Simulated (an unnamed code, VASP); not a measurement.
Nb: VASP beside the unnamed code

File INCAR:

```
  PREC = Accurate
  ENCUT = 600
  EDIFF = 1E-7
  ISMEAR = 0
  SIGMA = 0.1
  LREAL = False
  LASPH = True
  NELM = 80
  ALGO = Normal
  ISIF = 3
  LWAVE = False
  LCHARG = False
  GGA = CA
  IBRION = 2
  NSW = 100
  EDIFFG = -0.05
```

Contents of KPOINTS:

```
Automatic mesh
0
Gamma
  8 8 8
```

Contents of POSCAR:

```
Nb
1.0
   -1.6588161900      1.6588161900      1.6588161900
    1.6588161900     -1.6588161900      1.6588161900
    1.6588161900      1.6588161900     -1.6588161900
Nb
1
Direct
    0.0000000000      0.0000000000      0.0000000000
```

Input for the unnamed code:

```yaml
crystal:
  lattice:
    - [-1.65881619, 1.65881619, 1.65881619]
    - [1.65881619, -1.65881619, 1.65881619]
    - [1.65881619, 1.65881619, -1.65881619]
  atoms:
    - { symbol: Nb, position: [0.0, 0.0, 0.0] }
basis:
  ecutwfc: 420
kpoints:
  mp_grid: { grid: [8, 8, 8] }
hamiltonian:
  xc: lda
  pseudopotentials: { kind: paw, paw: { folder: soft_1 } }
scf:
  occupations: { method: gaussian, width: 0.1 }
output:
  forces: true
  stress: true
  eigenvalues: true
relax:
  adjacent_minimum: "off"
  f_tol: 0.05
  max_steps: 80
  cell: { stress_tol: 0.5 }
```

Alike in both runs: task relaxation of cell and atoms; functional LDA; k mesh 8 × 8 × 8; occupations gaussian, width 0.1 eV; no spin polarisation.

```csv
,VASP,unnamed code
version,VASP 6.6.1,unnamed code
potentials or method,"VASP PAW LDA potentials, release 64 (Nb_sv), cutoff 600 eV","scalar-relativistic, plane waves, PAW"
valence electrons in the cell,13,13
```

```tsv
	VASP	unnamed code	unnamed code less VASP
gap on the k mesh at the Fermi level, each at its own relaxed structure (eV)	none	none	-
relaxed volume (Å³/atom)	17.25	17.21	-0.032
relaxed cell length with the largest relative difference (Å)	2.819	2.817	-0.0018
```

LDA's correlation is that of Perdew and Zunger in VASP and of Perdew and Wang (1992) in the unnamed code. A gap of «none» marks a metal or a gap that the smearing closes.

How long it took:

- unnamed code: 1.1 s of wall time on 4 threads of an Arm Neoverse V1, started by `dft run input.yaml --threads 4 --pin off --max-ram 10240MiB --backend cpu --events-out ev --progress --plain --runs-dir out`.

Each time is that of a single run on a host shared with other jobs, which can slow it. The unnamed code's time covers its whole relaxation, of 5 steps. The unnamed code was a development build. These times show the scale of the cost.
